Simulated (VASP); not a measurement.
# MgO (Fm-3m) in VASP: single point with LDA

Aim: the single point of MgO with LDA.

Program: VASP 6.6.1. These are calculated values, not measurements. Logs are shortened: lines on timing, memory, paths and dates and some standing lists are left out, and cuts for length are marked.

### 1 The cell of the first run

It takes space group Fm-3m (No. 225, cubic). The conventional cell has a = 4.220 Å, b = 4.220 Å, c = 4.220 Å, α = 90.00°, β = 90.00°, γ = 90.00°. Mg (site symmetry m-3m) has 6 O at 2.11 Å within 2.8 Å. O (site symmetry m-3m) has 6 Mg at 2.11 Å within 2.8 Å.

### 2 Single point, LDA

INCAR

```
PREC = Accurate ; ENCUT = 840
EDIFF = 1E-6 ; ISMEAR = -1
SIGMA = 0.03 ; LREAL = F
LASPH = T ; NELM = 120
ALGO = Normal ; ISIF = 2
LWAVE = F ; LCHARG = T
GGA = CA ; LELF = T
LVHAR = T ; NBANDS = 15
GGA_COMPAT = F
```

KPOINTS

```
regular mesh
0
Gamma
  8 8 8
```

POSCAR

```
MgO
1.0
    0.0000000000      2.1100000000      2.1100000000
    2.1100000000      0.0000000000      2.1100000000
    2.1100000000      2.1100000000      0.0000000000
Mg O
1 1
Direct
    0.0000000000      0.0000000000      0.0000000000
    0.5000000000      0.5000000000      0.5000000000
```

Potentials or basis: VASP PAW LDA potentials, release 64 (Mg_sv, O).

Command:

```sh
cat potpaw_LDA.64/Mg_sv/POTCAR potpaw_LDA.64/O/POTCAR > POTCAR
mpirun -np 1 vasp_std > vasp.out
```

OUTCAR:

```text
PREC = Accurate
   ENCUT = 840
   EDIFF = 1E-6
   ISMEAR = -1
   LREAL = F
   LASPH = T
   NELM = 120
   ISIF = 2
   GGA = CA

 ion  position               nearest neighbor table
   1  0.000  0.000  0.000-   2 2.11   2 2.11   2 2.11   2 2.11   2 2.11   2 2.11
   2  0.500  0.500  0.500-   1 2.11   1 2.11   1 2.11   1 2.11   1 2.11   1 2.11

  LATTYP: Found a face centered cubic cell.
 ALAT       =     4.2200000000

  Lattice vectors:

 A1 = (   0.0000000000,   2.1100000000,   2.1100000000)
 A2 = (   2.1100000000,   0.0000000000,   2.1100000000)
 A3 = (   2.1100000000,   2.1100000000,   0.0000000000)

Analysis of symmetry for initial positions (statically):
=====================================================================
 Subroutine PRICEL returns:
 Original cell was already a primitive cell.

 Routine SETGRP: Setting up the symmetry group for a
 face centered cubic supercell.

 Subroutine GETGRP returns: Found 48 space group operations
 (whereof 48 operations were pure point group operations)
 out of a pool of 48 trial point group operations.

The static configuration has the point symmetry O_h .

Analysis of symmetry for dynamics (positions and initial velocities):
=====================================================================
 Subroutine PRICEL returns:
 Original cell was already a primitive cell.

 Routine SETGRP: Setting up the symmetry group for a
 face centered cubic supercell.

 Subroutine GETGRP returns: Found 48 space group operations
 (whereof 48 operations were pure point group operations)
 out of a pool of 48 trial point group operations.

The dynamic configuration has the point symmetry O_h .

 Subroutine INISYM returns: Found 48 space group operations
 (whereof 48 operations are pure point group operations),
 and found     1 'primitive' translations

----------------------------------------------------------------------------------------

                                     Primitive cell

  volume of cell :      18.7879

  direct lattice vectors                    reciprocal lattice vectors
     0.000000000  2.110000000  2.110000000    -0.236966825  0.236966825  0.236966825
     2.110000000  0.000000000  2.110000000     0.236966825 -0.236966825  0.236966825
     2.110000000  2.110000000  0.000000000     0.236966825  0.236966825 -0.236966825

  length of vectors
     2.983990617  2.983990617  2.983990617     0.410438580  0.410438580  0.410438580

  position of ions in fractional coordinates (direct lattice)
     0.000000000  0.000000000  0.000000000
     0.500000000  0.500000000  0.500000000

  ion indices of the primitive-cell ions
   primitive index   ion index
                 1           1
                 2           2

----------------------------------------------------------------------------------------

 KPOINTS: regular mesh

Automatic generation of k-mesh.
 Grid dimensions read from file:
 generate k-points for:    8    8    8

 Generating k-lattice:

  Cartesian coordinates                     Fractional coordinates (reciprocal lattice)
    -0.029620853  0.029620853  0.029620853     0.125000000  0.000000000  0.000000000
     0.029620853 -0.029620853  0.029620853     0.000000000  0.125000000  0.000000000
     0.029620853  0.029620853 -0.029620853     0.000000000  0.000000000  0.125000000

  Length of vectors
     0.051304822  0.051304822  0.051304822

  Shift w.r.t. Gamma in fractional coordinates (k-lattice)
     0.000000000  0.000000000  0.000000000

 Subroutine IBZKPT returns following result:
 ===========================================

 Found     29 irreducible k-points:

 Following reciprocal coordinates:
            Coordinates               Weight
  0.000000  0.000000  0.000000      1.000000
  0.125000  0.000000  0.000000      8.000000
  0.250000  0.000000  0.000000      8.000000
  0.375000  0.000000  0.000000      8.000000
  0.500000  0.000000  0.000000      4.000000
  0.125000  0.125000  0.000000      6.000000
[... 16 lines left out ...]
  0.500000  0.250000  0.125000     48.000000
 -0.375000  0.250000  0.125000     24.000000
 [... further k-points ...]
   k-points           NKPTS =     29   k-points in BZ     NKDIM =     29   number of bands    NBANDS=     15
   number of dos      NEDOS =    301   number of ions     NIONS =      2
   total plane-waves  NPLWV =  21952
   dimension x,y,z NGX =    28 NGY =   28 NGZ =   28
   dimension x,y,z NGXF=    56 NGYF=   56 NGZF=   56
   ions per type =               1   1
   NGX,Y,Z   is equivalent  to a cutoff of  15.60, 15.60, 15.60 a.u.
   NGXF,Y,Z  is equivalent  to a cutoff of  31.20, 31.20, 31.20 a.u.
 SYSTEM =  unknown system
   PREC   = accura    normal or accurate (medium, high low for compatibility)
   ISTART =      0    job   : 0-new  1-cont  2-samecut
   ICHARG =      2    charge: 1-file 2-atom 10-const
   ISPIN  =      1    spin polarized calculation?
   LNONCOLLINEAR =      F non collinear calculations
   LSORBIT =      F    spin-orbit coupling
   LASPH  =      T    aspherical Exc in radial PAW
   ENCUT  =  840.0 eV  61.74 Ry    7.86 a.u.   7.05  7.05  7.05*2*pi/ulx,y,z
   NELM   =    120;   NELMIN=  2; NELMDL= -5     # of ELM steps
   EDIFF  = 0.1E-05   stopping-criterion for ELM
   LREAL  =      F    real-space projection
   EDIFFG = 0.1E-04   stopping-criterion for IOM
   NSW    =      0    number of steps for IOM
   IBRION =     -1    ionic relax: 0-MD 1-quasi-New 2-CG
   NFREE  =      0    steps in history (QN), initial steepest desc. (CG)
   ISIF   =      2    stress and relaxation
   ISYM   =      2    0-nonsym 1-usesym 2-fastsym
   POTIM  = 0.5000    time-step for ionic-motion
   TEBEG  =    0.0;   TEEND  =   0.0 temperature during run
   PSTRESS=    0.0 pullay stress
   NELECT =      16.0000    total number of electrons
   NUPDOWN=      -1.0000    fix difference up-down
   EMIN   =  10.00;   EMAX   =-10.00  energy-range for DOS
   EFERMI =   0.00;   METHOD = LEGACY
   ISMEAR =    -1;   SIGMA  =   0.03  broadening in eV -4-tet -1-fermi 0-gaus
   EFERMI_NEDOS =   21; number of points for ismear=-14 and -15
   IALGO  =     38    algorithm
   IMIX   =      4    mixing-type and parameters
     AMIX     =   0.40;   BMIX     =  1.00
     AMIX_MAG =   1.60;   BMIX_MAG =  1.00
  volume/ion in A,a.u.               =       9.39        63.39
  Fermi-wavevector in a.u.,A,eV,Ry     =   1.551752  2.932386 32.761943  2.407935
  Thomas-Fermi vector in A             =   2.656226
   LORBIT       =      0    0 simple, 1 ext, 2 COOP (PROOUT), +10 PAW based schemes
   GGA     = CA    functional components
   LHFCALC =     F    Hartree Fock is set to
   AEXX    =    0.0000 exact exchange contribution
   IVDW    =     0    specifies the selected vdW correction
   LEPSILON=     F    determine dielectric tensor
   LRPA    =     F    only Hartree local field effects (RPA)
 non-spin polarized calculation
  energy-cutoff  :      840.00
  volume of cell :       18.79
 maximum number of plane-waves:      1056
   NGX = 15   NGY = 15   NGZ = 15

 number of electron      15.9999995 magnetization

 Free energy of the ion-electron system (eV)
  ---------------------------------------------------
  ext. energy  EPLUGINS =         0.00000000
  ---------------------------------------------------
  free energy    TOTEN  =       -13.22104523 eV

  energy without entropy =      -13.22104523  energy(sigma->0) =      -13.22104523

 E-fermi :   3.4074     XC(G=0): -11.9039

 val. band max:        2.5395791383   @ k =   0.0000   0.0000   0.0000
 cond. band min:       7.1532504137   @ k =   0.0000   0.0000   0.0000
 fundamental gap:      4.6136712754
 Fermi energy:         3.4073709060

 k-point     1 :       0.0000    0.0000    0.0000
  band No.  band energies     occupation
      1     -68.8160      2.00000
      2     -36.2777      2.00000
      3     -36.2777      2.00000
      4     -36.2777      2.00000
      5     -14.4159      2.00000
      6       2.5396      2.00000
      7       2.5396      2.00000
      8       2.5396      2.00000
      9       7.1533      0.00000
     10      18.0388      0.00000
     11      18.0388      0.00000
     12      18.0388      0.00000
     13      22.0507      0.00000
     14      23.6796      0.00000
     15      23.6796      0.00000

 k-point     2 :       0.1250    0.0000    0.0000
  band No.  band energies     occupation
      1     -68.8144      2.00000
      2     -36.2908      2.00000
      3     -36.2790      2.00000
      4     -36.2790      2.00000
      5     -14.2429      2.00000
      6       1.5778      2.00000
      7       2.4351      2.00000
      8       2.4351      2.00000
      9       8.0596      0.00000
     10      16.3917      0.00000
     11      18.3929      0.00000
     12      18.3929      0.00000
     13      22.6834      0.00000
     14      22.6834      0.00000
     15      24.1310      0.00000

 k-point     3 :       0.2500    0.0000    0.0000
  band No.  band energies     occupation
      1     -68.8113      2.00000
      2     -36.3225      2.00000
      3     -36.2822      2.00000
      4     -36.2822      2.00000
      5     -13.7932      2.00000
      6      -0.1404      2.00000
      7       2.1943      2.00000
      8       2.1943      2.00000
      9       9.4767      0.00000
     10      14.8635      0.00000
     11      18.8645      0.00000
     12      18.8645      0.00000
     13      22.2938      0.00000
     14      22.2938      0.00000
     15      24.1450      0.00000
[... 343 lines left out ...]
 k-point    23 :       0.5000    0.2500    0.1250
  band No.  band energies     occupation
      1     -68.8063      2.00000
      2     -36.3452      2.00000
      3     -36.3064      2.00000
      4     -36.2916      2.00000
      5     -13.0839      2.00000
      6      -1.1995      2.00000
      7       0.7975      2.00000
      8       1.6623      2.00000
      9      11.8367      0.00000
     10      13.9578      0.00000
     11      16.1271      0.00000
     12      19.3125      0.00000
     13      21.8719      0.00000
     14      24.5603      0.00000
     15      28.1233      0.00000

 k-point    24 :      -0.3750    0.2500    0.1250
  band No.  band energies     occupation
      1     -68.8052      2.00000
      2     -36.3524      2.00000
      3     -36.3086      2.00000
      4     -36.2942      2.00000
      5     -12.9081      2.00000
      6      -1.4997      2.00000
      7       0.5894      2.00000
      8       1.5417      2.00000
      9      12.0065      0.00000
     10      14.4913      0.00000
     11      15.7036      0.00000
     12      19.0703      0.00000
     13      22.7312      0.00000
     14      24.2123      0.00000
     15      28.2619      0.00000

 [... further k-points ...]
[... 5 lines left out ...]
  --------------------------------------------------------------------------------------
  -------------------------------------------------------------------------------------
  Total       -0.7483238     -0.7483238     -0.7483238      0.0000000      0.0000000     -0.0000000
  in kB      -63.8150042    -63.8150042    -63.8150042      0.0000000      0.0000000     -0.0000000
  external PRESSURE =     -63.8150042 kB  Pullay stress =       0.0000000 kB

 VOLUME and BASIS-vectors are now :
 -----------------------------------------------------------------------------
  energy-cutoff  :      840.00
  volume of cell :       18.79
      direct lattice vectors                 reciprocal lattice vectors
     0.000000000  2.110000000  2.110000000    -0.236966825  0.236966825  0.236966825
     2.110000000  0.000000000  2.110000000     0.236966825 -0.236966825  0.236966825
     2.110000000  2.110000000  0.000000000     0.236966825  0.236966825 -0.236966825

 POSITION                                       TOTAL-FORCE (eV/Angst)
 -----------------------------------------------------------------------------------
      0.00000      0.00000      0.00000         0.000000      0.000000      0.000000
      2.11000      2.11000      2.11000        -0.000000     -0.000000     -0.000000
 -----------------------------------------------------------------------------------
    total drift:                                0.000000      0.000000      0.000000

  FREE ENERGIE OF THE ION-ELECTRON SYSTEM (eV)
  ---------------------------------------------------
  free  energy   TOTEN  =       -13.2210452277 eV

  energy  without entropy=      -13.2210452277  energy(sigma->0) =      -13.22104523
```

It took 8.5 s on 1 thread of Intel Xeon Platinum 8488C (Sapphire Rapids), shared host; peak memory 0.14 GiB.

What came out:

| Item | Value |
| --- | --- |
| Free energy | -13.2210 eV |
| Pressure | -6.4 GPa |
| Band gap on the k mesh | 4.61 eV |

Levels at points of the mesh, in eV from the valence-band top:
| k point | band 5 | band 6 | band 7 | band 8 | band 9 | band 10 | band 11 | band 12 |
| --- | --- | --- | --- | --- | --- | --- | --- | --- |
| (0.00, 0.00, 0.00) | -16.96 | 0.00 | 0.00 | 0.00 | 4.61 | 15.50 | 15.50 | 15.50 |
| (0.50, 0.00, 0.00) | -15.59 | -4.67 | -0.66 | -0.66 | 7.71 | 12.35 | 15.95 | 15.95 |
| (0.50, 0.50, 0.00) | -15.36 | -4.10 | -1.36 | -1.36 | 8.89 | 9.67 | 12.84 | 18.56 |

Caveat: the cell stands under tension. A hybrid or GW would open this gap; LDA tends to underestimate it.
